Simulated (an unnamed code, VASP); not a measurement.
**One calculation of Si3N4, two programs**

```xyz
14
Lattice="7.6634 0.0000 0.0000 -3.8317 6.6367 0.0000 0.0000 0.0000 2.9261" Properties=species:S:1:pos:R:3 pbc="T T T"
Si   -1.3901    5.4752    2.1946
Si    2.2267    1.5337    0.7315
Si    4.0466    3.9415    0.7315
Si   -0.2149    2.6952    2.1946
Si    1.6050    5.1030    2.1946
Si    5.2218    1.1615    0.7315
N     0.0000    4.4245    2.1946
N     3.8317    2.2122    0.7315
N     4.8600    4.4465    2.1946
N    -1.4208    6.4321    0.7315
N     2.4491    4.6511    0.7315
N     1.3826    1.9856    2.1946
N    -1.0283    2.1901    0.7315
N     5.2525    0.2046    2.1946
```

Alike in both runs: functional PBE; k mesh 4 × 4 × 10; no spin polarisation.

The unnamed code relaxed the structure, and its values are those at the end. VASP's run is a single point on that final structure, the one shown.

|  | VASP | unnamed code |
| --- | --- | --- |
| version | VASP 6.6.1 | unnamed code |
| potentials or method | VASP PAW PBE potentials, release 64 (Si, N) | plane-wave PAW DFT |
| plane-wave cutoff (eV) | 520 | 420 |
| occupations | gaussian, width 0.01 eV | fixed |
| valence electrons in the cell | 64 | 64 |

```tsv
	VASP	unnamed code	unnamed code less VASP
gap on the k mesh at the Fermi level (eV)	4.25	4.26	+0.009
pressure (GPa)	-0.2	0.0	+0.24
```

The unnamed code's warnings: band table not solved further.

Run times:

|  | unnamed code | VASP |
| --- | --- | --- |
| wall time | 7.1 s | not given |
| run on | 4 threads | 1 core |
| processor | AMD EPYC 7R13 (Zen 3) | Intel Xeon 6975P-C (Granite Rapids) |
| GPUs | 1 NVIDIA H100 GPU | none |
| launch command | not recorded | `mpirun -np 1 vasp_std > vasp.out` |

Each run was timed once on a shared host, so it is rough. The unnamed code's time covers its whole relaxation, of 8 steps. The unnamed code was a development build.
